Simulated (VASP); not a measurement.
# MnO (Fm-3m) in VASP: a series of runs

Aim: see how the results for MnO move with the level of theory and the settings. Levels: PBE+U, PBE. Tasks: single point.

Everything below comes from runs of VASP 6.6.1. Logs are shortened: lines on timing, memory, paths and dates and some standing lists are left out, and cuts for length are marked.

### Step 1. The cell of the first run

The structure is cubic, space group Fm-3m (No. 225). Conventional cell: a = 4.446 Å, b = 4.446 Å, c = 4.446 Å, α = 90.00°, β = 90.00°, γ = 90.00°. Within 2.9 Å of Mn (site symmetry m-3m) lie 6 O at 2.22 Å. O (site symmetry m-3m) has 6 Mn at 2.22 Å within 2.9 Å.

### Step 2. Single point, PBE+U

INCAR

```
SYSTEM = MnO
PREC = Accurate
ENCUT = 520
EDIFF = 1E-7
ISMEAR = -1
SIGMA = 0.05
LREAL = .False.
LASPH = .True.
NELM = 150
ALGO = Normal
ISIF = 2
LWAVE = .False.
LCHARG = .False.
LMAXMIX = 4
LDAU = .True.
LDAUTYPE = 2
LDAUL = 2 -1
LDAUU = 4 0
LDAUJ = 0 0
LDAUPRINT = 1
GGA = PE
NBANDS = 27
```

KPOINTS

```
regular mesh
0
Gamma
  4 8 8
  0 0 0
```

POSCAR

```
MnO
1.0
    0.0000000000      4.4460000000      4.4460000000
    2.2230000000      0.0000000000      2.2230000000
    2.2230000000      2.2230000000      0.0000000000
Mn O
2 2
Direct
    0.0000000000      0.0000000000      0.0000000000
    0.5000000000      0.0000000000      0.0000000000
    0.2500000000      0.5000000000      0.5000000000
    0.7500000000      0.5000000000      0.5000000000
```

Potentials or basis: VASP PAW PBE potentials, release 64 (Mn_pv, O).

On the command line:

```sh
$ cat potpaw_PBE.64/Mn_pv/POTCAR potpaw_PBE.64/O/POTCAR > POTCAR
$ mpirun -np 1 vasp_std > vasp.out
```

OUTCAR:

```text
SYSTEM = MnO
   PREC = Accurate
   ENCUT = 520
   EDIFF = 1E-7
   ISMEAR = -1
   LREAL = .False.
   LASPH = .True.
   NELM = 150
   ISIF = 2
   GGA = PE

 ion  position               nearest neighbor table
   1  0.000  0.000  0.000-   4 2.22   3 2.22   4 2.22   3 2.22   4 2.22   3 2.22   2 3.14   2 3.14
                             2 3.14   2 3.14   2 3.14   2 3.14
   2  0.500  0.000  0.000-   3 2.22   3 2.22   4 2.22   3 2.22   4 2.22   4 2.22   1 3.14   1 3.14
                             1 3.14   1 3.14   1 3.14   1 3.14
   3  0.250  0.500  0.500-   1 2.22   1 2.22   2 2.22   1 2.22   2 2.22   2 2.22
   4  0.750  0.500  0.500-   2 2.22   1 2.22   2 2.22   1 2.22   2 2.22   1 2.22

  LATTYP: Found a trigonal (rhomboedric) cell.
 ALAT       =     5.4452156982
 COS(alpha) =     0.8333333333

  Lattice vectors:

 A1 = (   2.2230000000,  -2.2230000000,  -4.4460000000)
 A2 = (   4.4460000000,  -2.2230000000,  -2.2230000000)
 A3 = (   2.2230000000,  -4.4460000000,  -2.2230000000)

Analysis of symmetry for initial positions (statically):
=====================================================================
 Subroutine PRICEL returns following result:

  LATTYP: Found a face centered cubic cell.
 ALAT       =     4.4460000000

  Lattice vectors:

 A1 = (   0.0000000000,   2.2230000000,   2.2230000000)
 A2 = (   2.2230000000,   0.0000000000,   2.2230000000)
 A3 = (   2.2230000000,   2.2230000000,   0.0000000000)

   2 primitive cells build up your supercell.

 Routine SETGRP: Setting up the symmetry group for a
 trigonal (rhombohedral) supercell.

 Subroutine GETGRP returns: Found 12 space group operations
 (whereof 12 operations were pure point group operations)
 out of a pool of 12 trial point group operations.

The static configuration has the point symmetry D_3d.

Analysis of symmetry for dynamics (positions and initial velocities):
=====================================================================
 Subroutine PRICEL returns following result:

  LATTYP: Found a face centered cubic cell.
 ALAT       =     4.4460000000

  Lattice vectors:

 A1 = (   0.0000000000,   2.2230000000,   2.2230000000)
 A2 = (   2.2230000000,   0.0000000000,   2.2230000000)
 A3 = (   2.2230000000,   2.2230000000,   0.0000000000)

   2 primitive cells build up your supercell.

 Routine SETGRP: Setting up the symmetry group for a
 trigonal (rhombohedral) supercell.

 Subroutine GETGRP returns: Found 12 space group operations
 (whereof 12 operations were pure point group operations)
 out of a pool of 12 trial point group operations.

The dynamic configuration has the point symmetry D_3d.

 Subroutine INISYM returns: Found 12 space group operations
 (whereof 12 operations are pure point group operations),
 and found     2 'primitive' translations

----------------------------------------------------------------------------------------

                                     Primitive cell

  volume of cell :      21.9709

  direct lattice vectors                    reciprocal lattice vectors
     0.000000000  2.223000000  2.223000000    -0.224921278  0.224921278  0.224921278
     2.223000000  0.000000000  2.223000000     0.224921278 -0.224921278  0.224921278
[... 132 lines left out ...]
   J (eV)           for each species LDAUJ =   0.0  0.0
   GGA     = PE    functional components
   LHFCALC =     F    Hartree Fock is set to
   AEXX    =    0.0000 exact exchange contribution
   IVDW    =     0    specifies the selected vdW correction
   LEPSILON=     F    determine dielectric tensor
   LRPA    =     F    only Hartree local field effects (RPA)
 non-spin polarized calculation
  energy-cutoff  :      520.00
  volume of cell :       43.94
 maximum number of plane-waves:      1198
 NGX is ok and might be reduce to    48
   NGX = 23   NGY = 11   NGZ = 11

atom =   1  type =  1  l = 2

 onsite density matrix

spin component  1

  0.7748 -0.0000  0.0000  0.0000 -0.0000
 -0.0000  0.7748  0.0000 -0.0000 -0.0000
  0.0000  0.0000  0.1034 -0.0000  0.0000
  0.0000 -0.0000 -0.0000  0.7748 -0.0000
 -0.0000 -0.0000  0.0000 -0.0000  0.1034

spin component  2

  0.7748 -0.0000  0.0000  0.0000 -0.0000
 -0.0000  0.7748  0.0000 -0.0000 -0.0000
  0.0000  0.0000  0.1034 -0.0000  0.0000
  0.0000 -0.0000 -0.0000  0.7748 -0.0000
 -0.0000 -0.0000  0.0000 -0.0000  0.1034

 occupancies and eigenvectors

  o =  0.1034  v = -0.0000 -0.0000  1.0000  0.0000 -0.0051  0.0000  0.0000  0.0000  0.0000  0.0000      0.0000  0.0000  0.0000  0.0000  0.0000  0.0000  0.0000  0.0000  0.0000  0.0000
  o =  0.1034  v =  0.0000  0.0000  0.0000  0.0000  0.0000 -0.0000 -0.0000  1.0000  0.0000 -0.0051      0.0000  0.0000  0.0000  0.0000  0.0000  0.0000  0.0000  0.0000  0.0000  0.0000
  o =  0.1034  v = -0.0000  0.0000  0.0051  0.0000  1.0000  0.0000  0.0000  0.0000  0.0000  0.0000      0.0000  0.0000  0.0000  0.0000  0.0000  0.0000  0.0000  0.0000  0.0000  0.0000
  o =  0.1034  v =  0.0000  0.0000  0.0000  0.0000  0.0000 -0.0000  0.0000  0.0051  0.0000  1.0000      0.0000  0.0000  0.0000  0.0000  0.0000  0.0000  0.0000  0.0000  0.0000  0.0000
  o =  0.7748  v =  0.3969 -0.4195  0.0000 -0.8164  0.0000  0.0000  0.0000  0.0000  0.0000  0.0000      0.0000  0.0000  0.0000  0.0000  0.0000  0.0000  0.0000  0.0000  0.0000  0.0000
  o =  0.7748  v =  0.0000  0.0000  0.0000  0.0000  0.0000  0.3969 -0.4195  0.0000 -0.8164  0.0000      0.0000  0.0000  0.0000  0.0000  0.0000  0.0000  0.0000  0.0000  0.0000  0.0000
  o =  0.7748  v =  0.0000  0.0000  0.0000  0.0000  0.0000 -0.7136 -0.7005 -0.0000  0.0131  0.0000      0.0000  0.0000  0.0000  0.0000  0.0000  0.0000  0.0000  0.0000  0.0000  0.0000
  o =  0.7748  v = -0.7136 -0.7005 -0.0000  0.0131  0.0000  0.0000  0.0000  0.0000  0.0000  0.0000      0.0000  0.0000  0.0000  0.0000  0.0000  0.0000  0.0000  0.0000  0.0000  0.0000
  o =  0.7748  v =  0.0000  0.0000  0.0000  0.0000  0.0000  0.5774 -0.5774  0.0000  0.5774  0.0000      0.0000  0.0000  0.0000  0.0000  0.0000  0.0000  0.0000  0.0000  0.0000  0.0000
  o =  0.7748  v =  0.5774 -0.5774  0.0000  0.5774  0.0000  0.0000  0.0000  0.0000  0.0000  0.0000      0.0000  0.0000  0.0000  0.0000  0.0000  0.0000  0.0000  0.0000  0.0000  0.0000

atom =   2  type =  1  l = 2

 onsite density matrix

spin component  1

  0.7748 -0.0000  0.0000  0.0000  0.0000
 -0.0000  0.7748  0.0000 -0.0000 -0.0000
  0.0000  0.0000  0.1034 -0.0000  0.0000
  0.0000 -0.0000 -0.0000  0.7748 -0.0000
  0.0000 -0.0000  0.0000 -0.0000  0.1034

spin component  2

  0.7748 -0.0000  0.0000  0.0000  0.0000
 -0.0000  0.7748  0.0000 -0.0000 -0.0000
  0.0000  0.0000  0.1034 -0.0000  0.0000
  0.0000 -0.0000 -0.0000  0.7748 -0.0000
  0.0000 -0.0000  0.0000 -0.0000  0.1034

 occupancies and eigenvectors

  o =  0.1034  v = -0.0000 -0.0000  0.9957  0.0000 -0.0921  0.0000  0.0000  0.0000  0.0000  0.0000      0.0000  0.0000  0.0000  0.0000  0.0000  0.0000  0.0000  0.0000  0.0000  0.0000
  o =  0.1034  v =  0.0000  0.0000  0.0000  0.0000  0.0000 -0.0000 -0.0000  0.9957  0.0000 -0.0921      0.0000  0.0000  0.0000  0.0000  0.0000  0.0000  0.0000  0.0000  0.0000  0.0000
  o =  0.1034  v = -0.0000  0.0000  0.0921  0.0000  0.9957  0.0000  0.0000  0.0000  0.0000  0.0000      0.0000  0.0000  0.0000  0.0000  0.0000  0.0000  0.0000  0.0000  0.0000  0.0000
  o =  0.1034  v =  0.0000  0.0000  0.0000  0.0000  0.0000 -0.0000  0.0000  0.0921  0.0000  0.9957      0.0000  0.0000  0.0000  0.0000  0.0000  0.0000  0.0000  0.0000  0.0000  0.0000
  o =  0.7748  v =  0.0000  0.0000  0.0000  0.0000  0.0000  0.6686 -0.0716  0.0000 -0.7402  0.0000      0.0000  0.0000  0.0000  0.0000  0.0000  0.0000  0.0000  0.0000  0.0000  0.0000
  o =  0.7748  v =  0.6686 -0.0716  0.0000 -0.7402  0.0000  0.0000  0.0000  0.0000  0.0000  0.0000      0.0000  0.0000  0.0000  0.0000  0.0000  0.0000  0.0000  0.0000  0.0000  0.0000
  o =  0.7748  v = -0.4687 -0.8133 -0.0000 -0.3446  0.0000  0.0000  0.0000  0.0000  0.0000  0.0000      0.0000  0.0000  0.0000  0.0000  0.0000  0.0000  0.0000  0.0000  0.0000  0.0000
  o =  0.7748  v =  0.0000  0.0000  0.0000  0.0000  0.0000 -0.4687 -0.8133 -0.0000 -0.3446  0.0000      0.0000  0.0000  0.0000  0.0000  0.0000  0.0000  0.0000  0.0000  0.0000  0.0000
  o =  0.7748  v =  0.0000  0.0000  0.0000  0.0000  0.0000 -0.5774  0.5774 -0.0000 -0.5774 -0.0000      0.0000  0.0000  0.0000  0.0000  0.0000  0.0000  0.0000  0.0000  0.0000  0.0000
  o =  0.7748  v = -0.5774  0.5774 -0.0000 -0.5774 -0.0000  0.0000  0.0000  0.0000  0.0000  0.0000      0.0000  0.0000  0.0000  0.0000  0.0000  0.0000  0.0000  0.0000  0.0000  0.0000

 number of electron      37.9999983 magnetization

 Free energy of the ion-electron system (eV)
  ---------------------------------------------------
  ext. energy  EPLUGINS =         0.00000000
  ---------------------------------------------------
  free energy    TOTEN  =       -22.23067889 eV

  energy without entropy =      -22.08615254  energy(sigma->0) =      -22.15841572

 E-fermi :   6.0337     XC(G=0): -11.9635

 val. band max:        6.0274286858   @ k =   0.0000  -0.3750   0.2500
 cond. band min:       6.0500324945   @ k =   0.0000   0.5000   0.0000
 fundamental gap:      0.0226038087
 Fermi energy:         6.0337202906

 k-point     1 :       0.0000    0.0000    0.0000
  band No.  band energies     occupation
      1     -41.2160      2.00000
      2     -41.1562      2.00000
      3     -41.1562      2.00000
      4     -41.1477      2.00000
      5     -41.1476      2.00000
      6     -41.1475      2.00000
[... 709 lines left out ...]
     26      14.5423      0.00000
     27      15.9510      0.00000

 [... further k-points ...]

------------------------ aborting loop because EDIFF is reached ----------------------------------------

  FORCE on cell =-STRESS in cart. coord.  units (eV):
  Direction    XX          YY          ZZ          XY          YZ          ZX
  --------------------------------------------------------------------------------------
  -------------------------------------------------------------------------------------
  Total       -7.2309974     -7.2309974     -7.2309974     -0.0001594      0.0001594     -0.0001594
  in kB     -263.6515967   -263.6515967   -263.6515967     -0.0058137      0.0058137     -0.0058137
  external PRESSURE =    -263.6515967 kB  Pullay stress =       0.0000000 kB

 VOLUME and BASIS-vectors are now :
 -----------------------------------------------------------------------------
  energy-cutoff  :      520.00
  volume of cell :       43.94
      direct lattice vectors                 reciprocal lattice vectors
     0.000000000  4.446000000  4.446000000    -0.112460639  0.112460639  0.112460639
     2.223000000  0.000000000  2.223000000     0.224921278 -0.224921278  0.224921278
     2.223000000  2.223000000  0.000000000     0.224921278  0.224921278 -0.224921278

 POSITION                                       TOTAL-FORCE (eV/Angst)
 -----------------------------------------------------------------------------------
      0.00000      0.00000      0.00000        -0.000000      0.000000      0.000000
      0.00000      2.22300      2.22300         0.000000     -0.000000     -0.000000
      2.22300      2.22300      2.22300        -0.000000      0.000000      0.000000
      2.22300      4.44600      4.44600        -0.000000      0.000000      0.000000
 -----------------------------------------------------------------------------------
    total drift:                                0.000000      0.000000      0.000000

  FREE ENERGIE OF THE ION-ELECTRON SYSTEM (eV)
  ---------------------------------------------------
  free  energy   TOTEN  =       -22.2306788907 eV

  energy  without entropy=      -22.0861525422  energy(sigma->0) =      -22.15841572
```

Wall time 20 s (1 thread of Intel Xeon 6975P-C (Granite Rapids), shared host); peak memory 0.18 GiB.

Results:

- Free energy: -22.2307 eV
- Pressure: -26.4 GPa
- Band gap on the k mesh: zero (bands 19 and 20 overlap by 0.63 eV)

Levels at points of the mesh, in eV from the Fermi level:
| k point | band 16 | band 17 | band 18 | band 19 | band 20 | band 21 | band 22 | band 23 |
| --- | --- | --- | --- | --- | --- | --- | --- | --- |
| (0.00, 0.00, 0.00) | -1.21 | -1.21 | -0.19 | -0.19 | 0.08 | 1.48 | 1.86 | 1.86 |
| (0.50, 0.00, 0.00) | -0.66 | -0.66 | -0.66 | -0.59 | -0.59 | 2.96 | 2.96 | 2.96 |
| (0.00, 0.50, 0.00) | -0.19 | -0.19 | 0.02 | 0.02 | 0.08 | 2.37 | 2.56 | 3.97 |
| (0.50, 0.50, 0.00) | -1.00 | -0.08 | -0.08 | 0.04 | 0.04 | 3.03 | 3.03 | 3.14 |

Eigenvalues of the final occupation matrices:
```tsv
site	spin	trace	eigenvalues
site 1 d	1	2.53	0.10 0.10 0.77 0.77 0.77
site 1 d	2	2.53	0.10 0.10 0.77 0.77 0.77
site 2 d	1	2.53	0.10 0.10 0.77 0.77 0.77
site 2 d	2	2.53	0.10 0.10 0.77 0.77 0.77
```

Caveat: the cell stands under tension; the run has no spin polarisation; U without spin polarisation on a metal has little footing. Spin polarisation is off, so any magnetic state and its effect on volume and gap are missing.

### Step 3. Single point, PBE, collinear spin, ferromagnetic start

INCAR

```
ALGO = Normal
EDIFF = 1E-6
ENCUT = 520
GGA = PE
ISIF = 2
ISMEAR = -1
ISPIN = 2
LASPH = True
LCHARG = False
LMAXMIX = 4
LORBIT = 11
LREAL = False
LWAVE = False
MAGMOM = 4.5 4.5 0 0
NBANDS = 31
NELM = 150
PREC = Accurate
SIGMA = 0.05
```

KPOINTS

```
k-points
0
Gamma
  4 8 8
```

POSCAR is that of step 2.

Potentials or basis: VASP PAW PBE potentials, release 64 (Mn_pv, O).

On the command line:

```sh
$ cat potpaw_PBE.64/Mn_pv/POTCAR potpaw_PBE.64/O/POTCAR > POTCAR
$ mpirun -np 1 vasp_std > vasp.out
```

It took 33 s on 1 thread of Intel Xeon 6975P-C (Granite Rapids), shared host; peak memory 0.22 GiB.

The run converged. Its results:

```
Free energy                                           : -32.8137 eV
Pressure                                              : 0.3 GPa
Net moment                                            : 9.57 μB per cell
Site moments                                          : Mn +4.34; O +0.20 μB
Valence electrons inside the program's atomic spheres : Mn 11.35; O 4.98
```

Levels at points of the mesh, in eV from the Fermi level:
Spin up:
```csv
k point,band 21,band 22,band 23,band 24,band 25,band 26,band 27,band 28
"(0.00, 0.00, 0.00)",-2.29,-1.85,-0.48,0.24,0.24,3.51,7.77,11.91
"(0.50, 0.00, 0.00)",-0.84,-0.84,-0.84,-0.84,2.16,2.16,9.95,9.95
"(0.00, 0.50, 0.00)",-1.88,-1.85,0.24,0.24,3.51,5.06,7.77,7.85
"(0.50, 0.50, 0.00)",-1.03,-1.03,-0.88,-0.88,5.53,5.53,7.85,7.85
```
Spin down:
| k point | band 10 | band 11 | band 12 | band 13 | band 14 | band 15 | band 16 | band 17 | band 18 | band 19 |
| --- | --- | --- | --- | --- | --- | --- | --- | --- | --- | --- |
| (0.00, 0.00, 0.00) | -4.80 | -4.80 | -3.32 | -3.32 | -3.32 | 0.79 | 0.79 | 0.79 | 0.84 | 1.41 |
| (0.50, 0.00, 0.00) | -5.70 | -4.17 | -4.17 | -4.17 | -4.17 | 1.12 | 1.12 | 1.38 | 1.38 | 1.38 |
| (0.00, 0.50, 0.00) | -6.38 | -4.80 | -4.80 | -4.29 | -4.29 | -0.78 | 1.97 | 2.00 | 2.01 | 2.01 |
| (0.50, 0.50, 0.00) | -6.49 | -5.18 | -5.18 | -4.57 | -4.57 | 0.60 | 0.60 | 2.18 | 2.18 | 2.22 |

Caveat: semilocal functionals often make such compounds metallic where correlation or magnetic order opens a gap, which also shifts bond lengths; the run started ferromagnetic, and an antiferromagnetic order may lie lower in energy. With open d or f shells a metallic result of PBE can be an artefact of self-interaction; +U or a hybrid may open a gap.

[end of part 1 of 2]

The gap in the log of VASP goes by the Fermi energy; the results here count the filled bands.